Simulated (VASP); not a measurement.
# Mg (P6_3/mmc) in VASP: notebook

Mg is run at these levels: LDA; tasks: elastic constants.

All numbers are computed with VASP 6.6.1; they aren't measurements. Logs are shortened: lines on timing, memory, paths and dates and some standing lists are left out, and cuts for length are marked.

## (1) The cell of the first run

Symmetry: P6_3/mmc, No. 194, hexagonal system. The conventional cell has a = 2.855 Å, b = 2.855 Å, c = 4.602 Å, α = 90.00°, β = 90.00°, γ = 120.00°. Within 3.7 Å of Mg (site symmetry -6m2) lie 12 Mg at 2.83 to 2.86 Å.

## (2) Elastic constants, LDA

INCAR reads:

```
SYSTEM = Mg
  PREC = Accurate
  ENCUT = 600
  EDIFF = 1E-8
  ISMEAR = -1
  SIGMA = 0.1
  LREAL = .False.
  LASPH = .True.
  NELM = 80
  ALGO = Normal
  ISIF = 3
  LWAVE = .False.
  LCHARG = .True.
  GGA = CA
  NBANDS = 9
  IBRION = 6
  NFREE = 2
  POTIM = 0.015
  NSW = 1
```

KPOINTS reads:

```
regular mesh
0
Gamma
  16 16 8
  0 0 0
```

POSCAR reads:

```
Mg
1.0
    2.8554662995      0.0000000000      0.0000000000
   -1.4277331498      2.4729063550      0.0000000000
    0.0000000000      0.0000000000      4.6019003280
Mg
2
Direct
    0.3333333333      0.6666666667      0.2500000000
    0.6666666667      0.3333333333      0.7500000000
```

Potentials or basis: VASP PAW LDA potentials, release 64 (Mg).

Run with:

```bash
$ cat potpaw_LDA.64/Mg/POTCAR > POTCAR
$ mpirun -np 1 vasp_std > vasp.out
```

OUTCAR:

```text
SYSTEM = Mg
   PREC = Accurate
   ENCUT = 600
   EDIFF = 1E-8
   ISMEAR = -1
   LREAL = .False.
   LASPH = .True.
   NELM = 80
   ISIF = 3
   GGA = CA
   IBRION = 6
   NFREE = 2
   POTIM = 0.015
   NSW = 1

 ion  position               nearest neighbor table
   1  0.333  0.667  0.250-   2 2.83   2 2.83   2 2.83   2 2.83   2 2.83   2 2.83
   2  0.667  0.333  0.750-   1 2.83   1 2.83   1 2.83   1 2.83   1 2.83   1 2.83

  LATTYP: Found a hexagonal cell.
 ALAT       =     2.8554662995
 C/A-ratio  =     1.6116108002

  Lattice vectors:

 A1 = (   2.8554662995,   0.0000000000,   0.0000000000)
 A2 = (  -1.4277331498,   2.4729063550,   0.0000000000)
 A3 = (   0.0000000000,   0.0000000000,   4.6019003280)

Analysis of symmetry for initial positions (statically):
=====================================================================
 Subroutine PRICEL returns:
 Original cell was already a primitive cell.

 Routine SETGRP: Setting up the symmetry group for a
 hexagonal supercell.

 Subroutine GETGRP returns: Found 24 space group operations
 (whereof 12 operations were pure point group operations)
 out of a pool of 24 trial point group operations.

The static configuration has the point symmetry D_3d.
 The point group associated with its full space group is D_6h.

Analysis of symmetry for dynamics (positions and initial velocities):
=====================================================================
 Subroutine PRICEL returns:
 Original cell was already a primitive cell.

 Routine SETGRP: Setting up the symmetry group for a
 hexagonal supercell.

 Subroutine GETGRP returns: Found 24 space group operations
 (whereof 12 operations were pure point group operations)
 out of a pool of 24 trial point group operations.

The dynamic configuration has the point symmetry D_3d.
 The point group associated with its full space group is D_6h.

 Subroutine INISYM returns: Found 24 space group operations
 (whereof 12 operations are pure point group operations),
 and found     1 'primitive' translations

----------------------------------------------------------------------------------------

                                     Primitive cell

  volume of cell :      32.4954

  direct lattice vectors                    reciprocal lattice vectors
     2.855466300  0.000000000  0.000000000     0.350205499  0.202191239  0.000000000
    -1.427733150  2.472906355  0.000000000     0.000000000  0.404382478  0.000000000
     0.000000000  0.000000000  4.601900328     0.000000000  0.000000000  0.217301534

  length of vectors
     2.855466300  2.855466300  4.601900328     0.404382478  0.404382478  0.217301534

  position of ions in fractional coordinates (direct lattice)
     0.333333333  0.666666667  0.250000000
     0.666666667  0.333333333  0.750000000

  ion indices of the primitive-cell ions
   primitive index   ion index
                 1           1
                 2           2

----------------------------------------------------------------------------------------

 KPOINTS: regular mesh

Automatic generation of k-mesh.
 Grid dimensions read from file:
 generate k-points for:   16   16    8

 Generating k-lattice:

  Cartesian coordinates                     Fractional coordinates (reciprocal lattice)
     0.021887844  0.012636952  0.000000000     0.062500000  0.000000000  0.000000000
     0.000000000  0.025273905  0.000000000     0.000000000  0.062500000  0.000000000
     0.000000000  0.000000000  0.027162692     0.000000000  0.000000000  0.125000000

  Length of vectors
     0.025273905  0.025273905  0.027162692

  Shift w.r.t. Gamma in fractional coordinates (k-lattice)
     0.000000000  0.000000000  0.000000000

 Subroutine IBZKPT returns following result:
 ===========================================

 Found    150 irreducible k-points:

 Following reciprocal coordinates:
            Coordinates               Weight
  0.000000  0.000000  0.000000      1.000000
  0.062500  0.000000  0.000000      6.000000
  0.125000  0.000000  0.000000      6.000000
[... 51 lines left out ...]
   NELECT =       4.0000    total number of electrons
   NUPDOWN=      -1.0000    fix difference up-down
   EMIN   =  10.00;   EMAX   =-10.00  energy-range for DOS
   EFERMI =   0.00;   METHOD = LEGACY
   ISMEAR =    -1;   SIGMA  =   0.10  broadening in eV -4-tet -1-fermi 0-gaus
   EFERMI_NEDOS =   21; number of points for ismear=-14 and -15
   IALGO  =     38    algorithm
   IMIX   =      4    mixing-type and parameters
     AMIX     =   0.40;   BMIX     =  1.00
     AMIX_MAG =   1.60;   BMIX_MAG =  1.00
  volume/ion in A,a.u.               =      16.25       109.64
  Fermi-wavevector in a.u.,A,eV,Ry     =   0.814368  1.538933  9.023325  0.663196
  Thomas-Fermi vector in A             =   1.924263
   LORBIT       =      0    0 simple, 1 ext, 2 COOP (PROOUT), +10 PAW based schemes
   GGA     = CA    functional components
   LHFCALC =     F    Hartree Fock is set to
   AEXX    =    0.0000 exact exchange contribution
   IVDW    =     0    specifies the selected vdW correction
   LEPSILON=     F    determine dielectric tensor
   LRPA    =     F    only Hartree local field effects (RPA)
 finite differences with symmetry
 non-spin polarized calculation
  energy-cutoff  :      600.00
  volume of cell :       32.50
 maximum number of plane-waves:      1104
 NGX is ok and might be reduce to    24
   NGX = 11   NGY = 11   NGZ = 19

--------------------------------------- Ionic step        1  -------------------------------------------

 number of electron       4.0000000 magnetization

 Free energy of the ion-electron system (eV)
  ---------------------------------------------------
  ext. energy  EPLUGINS =         0.00000000
  ---------------------------------------------------
  free energy    TOTEN  =        -3.12024082 eV

  energy without entropy =       -3.09701899  energy(sigma->0) =       -3.10862990

------------------------ aborting loop because EDIFF is reached ----------------------------------------

  FORCE on cell =-STRESS in cart. coord.  units (eV):
  Direction    XX          YY          ZZ          XY          YZ          ZX
  --------------------------------------------------------------------------------------
  -------------------------------------------------------------------------------------
  Total        4.0147632      4.0147632      4.0134654     -0.0000000     -0.0000000      0.0000000
  in kB      197.9468544    197.9468544    197.8828632     -0.0000000     -0.0000000      0.0000000
  external PRESSURE =     197.9255240 kB  Pullay stress =       0.0000000 kB
[... 89 lines left out ...]
  FREE ENERGIE OF THE ION-ELECTRON SYSTEM (eV)
  ---------------------------------------------------
  free  energy   TOTEN  =        -3.0559190625 eV

  energy  without entropy=       -3.0328484853  energy(sigma->0) =       -3.04438377

[... ionic steps 4 to 14 ...]

--------------------------------------- Ionic step       15  -------------------------------------------

 number of electron       4.0000000 magnetization

------------------------ aborting loop because EDIFF is reached ----------------------------------------
[... 67 lines left out ...]
--------------------------------------- Ionic step       17  -------------------------------------------

 number of electron       4.0000000 magnetization

 Free energy of the ion-electron system (eV)
  ---------------------------------------------------
  ext. energy  EPLUGINS =         0.00000000
  ---------------------------------------------------
  free energy    TOTEN  =        -3.11943108 eV

  energy without entropy =       -3.09621810  energy(sigma->0) =       -3.10782459

 E-fermi :   4.5451     XC(G=0):  -9.8673

 val. band max:        4.5179137971   @ k =   0.5000   0.0000   0.3750
 cond. band min:       4.5565031522   @ k =   0.4375   0.0625   0.5000
 fundamental gap:      0.0385893551
 Fermi energy:         4.5450812972

 k-point     1 :       0.0000    0.0000    0.0000
  band No.  band energies     occupation
      1      -3.9922      2.00000
      2       2.3631      2.00000
      3       3.3572      1.99999
      4      17.4544      0.00000
      5      17.4544      0.00000
      6      18.2779      0.00000
      7      18.2779      0.00000
      8      18.5439      0.00000
      9      21.3315      0.00000
[... 265 lines left out ...]
 k-point    24 :       0.2500    0.1875    0.0000
  band No.  band energies     occupation
      1      -0.5138      2.00000
      2       5.4649      0.00020
      3       5.6854      0.00002
      4       7.0220      0.00000
      5       9.0333      0.00000
      6      12.2797      0.00000
      7      13.7152      0.00000
      8      14.3824      0.00000
      9      16.4287      0.00000

 [... further k-points ...]
[... 5 lines left out ...]
  --------------------------------------------------------------------------------------
  -------------------------------------------------------------------------------------
  Total        4.0160245      4.0160245      4.0159483     -0.0000000      0.0000000      0.0000000
  in kB      198.0090409    198.0090409    198.0052843     -0.0000000      0.0000000      0.0000000
  external PRESSURE =     198.0077887 kB  Pullay stress =       0.0000000 kB
[... 17 lines left out ...]
  FREE ENERGIE OF THE ION-ELECTRON SYSTEM (eV)
  ---------------------------------------------------
  free  energy   TOTEN  =        -3.1194310790 eV

  energy  without entropy=       -3.0962180988  energy(sigma->0) =       -3.10782459

 INTERNAL STRAIN TENSORS FROM STRAINED CELLS
 ============================================

 INTERNAL STRAIN TENSOR FOR ION    1 for displacements in x,y,z  (eV/Angst):
          X           Y           Z          XY          YZ          ZX
  --------------------------------------------------------------------------------
  x     0.00000    -0.00000     0.00000    -2.36448    -0.00000     0.00000
  y    -2.36917     2.36041    -0.00000     0.00001     0.00000    -0.00000
  z     0.00000     0.00000     0.00000     0.00000    -0.00343     0.00000

 INTERNAL STRAIN TENSORS FROM DISPLACED ATOMS
 ============================================

 INTERNAL STRAIN TENSOR FOR ION    1 for displacements in x,y,z  (eV/Angst):
          X           Y           Z          XY          YZ          ZX
  --------------------------------------------------------------------------------
  x     0.00000    -0.00000     0.00000    -2.37647     0.00000     0.00000
  y    -2.37647     2.37647     0.00000    -0.00000     0.00000     0.00000
  z     0.00000     0.00000     0.00000    -0.00000     0.00000     0.00000

 INTERNAL STRAIN TENSOR FOR ION    2 for displacements in x,y,z  (eV/Angst):
          X           Y           Z          XY          YZ          ZX
  --------------------------------------------------------------------------------
  x    -0.00000     0.00000    -0.00000     2.37647     0.00000     0.00000
  y     2.37647    -2.37647    -0.00000     0.00000     0.00000     0.00000
  z    -0.00000     0.00000    -0.00000     0.00000    -0.00000     0.00000

 Eigenvectors and eigenvalues of the dynamical matrix
 ----------------------------------------------------

   1 f  =   12.033012 THz    75.605643 2PiTHz  401.378068 cm-1    49.764516 meV
             X         Y         Z           dx          dy          dz
     -0.000000  1.648604  1.150475     0.000000    0.000000   -0.707107
      1.427733  0.824302  3.451425     0.000000    0.000000    0.707107
[... 21 lines left out ...]
   6 f  =    0.000000 THz     0.000000 2PiTHz    0.000000 cm-1     0.000000 meV
             X         Y         Z           dx          dy          dz
     -0.000000  1.648604  1.150475     0.000000   -0.000000    0.707107
      1.427733  0.824302  3.451425     0.000000    0.000000    0.707107

--------------------------------------------------------------------------------------------------------

 ELASTIC MODULI CONTR FROM IONIC RELAXATION (kBar)
 Direction    XX          YY          ZZ          XY          YZ          ZX
 --------------------------------------------------------------------------------
 XX        -200.6854    200.6854      0.0000      0.0000      0.0000      0.0000
 YY         200.6854   -200.6854     -0.0000      0.0000     -0.0000      0.0000
 ZZ           0.0000     -0.0000     -0.0000      0.0000     -0.0000      0.0000
 XY           0.0000      0.0000      0.0000   -200.6854      0.0000      0.0000
 YZ           0.0000     -0.0000     -0.0000      0.0000     -0.0000      0.0000
 ZX           0.0000      0.0000      0.0000      0.0000      0.0000      0.0000
 --------------------------------------------------------------------------------

 TOTAL ELASTIC MODULI (kBar)
 Direction    XX          YY          ZZ          XY          YZ          ZX
 --------------------------------------------------------------------------------
 XX        1354.0565    862.3156    493.7474     -0.0000      0.0000      0.0000
 YY         862.3156   1354.0565    493.7474     -0.0000     -0.0000      0.0000
 ZZ         493.7474    493.7474   1730.4955     -0.0000      0.0000      0.0000
 XY          -0.0000     -0.0000     -0.0000    245.8704      0.0000     -0.0000
 YZ          -0.0000      0.0000      0.0000      0.0000    433.6929     -0.0000
 ZX          -0.0000     -0.0000      0.0000     -0.0000     -0.0000    433.6929
 --------------------------------------------------------------------------------
```

It took 22 min on 1 thread of Intel Xeon 8259CL, shared host; peak memory 0.49 GiB.

What came out:

```yaml
Voigt_bulk_modulus: 110 GPa
Highest_phonon_frequency_at_Γ: 401 cm⁻¹
```

Phonon frequencies in cm⁻¹ (negative: imaginary):
```
              q point        frequencies
(0.000, 0.000, 0.000)  0 0 0 176 176 401
```

Elastic tensor in Voigt notation (GPa, in the Cartesian axes of the cell as first typed):
```
155 106  69   0   0   0
106 155  69   0   0   0
 69  69 193   0   0   0
  0   0   0  43   0   0
  0   0   0   0  43   0
  0   0   0   0   0  25
```

Clamped-ion elastic tensor (GPa):
```
175  86  69   0   0   0
 86 175  69   0   0   0
 69  69 193   0   0   0
  0   0   0  43   0   0
  0   0   0   0  43   0
  0   0   0   0   0  45
```

Note on the elastic constants: the cell is under a pressure of 19.8 GPa, the mean of the first three numbers on OUTCAR's first "in kB" line. VASP's IBRION = 6 tables leave the pressure out of the nine constants of the upper-left block (C11, C12, …, C33). This is a convention, and it matters only for a stressed cell: the moduli and the test of stability need the slopes of stress against strain, which include it. So 19.8 GPa was added to those nine, and the others, such as C44, are unchanged. That makes C11 155 GPa in place of 135, and the Voigt bulk modulus 110 GPa in place of 90. The table in the OUTCAR excerpt is as VASP printed it.

Caveat: the cell is under stress, which shifts elastic constants.

## (3) Elastic constants, LDA

INCAR reads:

```
SYSTEM = Mg
PREC = Accurate
ENCUT = 600
EDIFF = 1E-8
ISMEAR = -1
SIGMA = 0.1
LREAL = .FALSE.
LASPH = .TRUE.
NELM = 100
ALGO = Normal
ISIF = 3
LWAVE = .FALSE.
LCHARG = .FALSE.
IBRION = 6
NFREE = 2
POTIM = 0.015
NSW = 1
```

KPOINTS reads:

```
regular mesh
0
G
  16 16 8
  0 0 0
```

POSCAR is that of step 2.

Potentials or basis: VASP PAW LDA potentials, release 64 (Mg).

Run with:

```bash
$ cat potpaw_LDA.64/Mg/POTCAR > POTCAR
$ mpirun -np 1 vasp_std > vasp.out
```

Run time: 11 min. Hardware: 1 thread of Oxide Virtual Turin-like, shared host; peak memory 0.38 GiB.

The run converged. Its results:

```yaml
Voigt_bulk_modulus: 110 GPa
Highest_phonon_frequency_at_Γ: 401 cm⁻¹
```

Phonon frequencies in cm⁻¹ (negative: imaginary):
```csv
q point,frequencies
"(0.000, 0.000, 0.000)",0 0 0 176 176 401
```

Elastic tensor in Voigt notation (GPa, in the Cartesian axes of the cell as first typed):
```
155 106  69   0   0   0
106 155  69   0   0   0
 69  69 193   0   0   0
  0   0   0  43   0   0
  0   0   0   0  43   0
  0   0   0   0   0  25
```

Clamped-ion elastic tensor (GPa):
```
175  86  69   0   0   0
 86 175  69   0   0   0
 69  69 193   0   0   0
  0   0   0  43   0   0
  0   0   0   0  43   0
  0   0   0   0   0  45
```

Note on the elastic constants: here the cell is under a pressure of 19.8 GPa, so 19.8 GPa was added to the nine constants of the upper-left block (C11, C12, …, C33). That makes C11 155 GPa in place of 135, and the Voigt bulk modulus 110 GPa in place of 90.

Caveat: the cell is under stress, which shifts elastic constants.
